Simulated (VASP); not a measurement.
The system is AcP.

```
Ac P
1.0
     0.00000    3.11166    3.11166
     3.11166    0.00000    3.11166
     3.11166    3.11166    0.00000
Ac P
1 1
Direct
  0.50000 0.50000 0.50000
  0.00000 0.00000 0.00000
```

Base run:

- Program: VASP 6.6.1
- Functional: PBEsol
- Dispersion: D3(BJ)
- Potentials or basis: VASP PAW PBE potentials, release 64 (Ac, P)
- Cutoff: 500 eV
- k mesh: 8 × 8 × 8
- Occupations: fermi-dirac, width 0.05 eV
- Spin: no spin polarisation

Its results: band gap on the k mesh zero (bands 8 and 9 overlap by 0.08 eV); pressure -2.4 GPa.

Question: The run is repeated on the same cell with these changes: dispersion from D3(BJ) to none; occupations from fermi-dirac, width 0.05 eV to gaussian, width 0.05 eV. What comes out?

Answer: Band gap on the k mesh zero (bands 8 and 9 overlap by 0.08 eV); pressure 0.0 GPa.

Caveats: the PAW data sets were made with another functional, which shifts forces and pressure a little; spin-orbit coupling is left out, which moves the levels of the heavy elements.

Wall time of the runs with 2 atoms in the input: PBEsol+D3(BJ) single point, 16 s; PBEsol single point, 17 s. They ran on one MPI rank of Intel Xeon Platinum 8488C (Sapphire Rapids). The times give a sense of scale, and aren't a controlled comparison. The hosts were shared with other jobs.
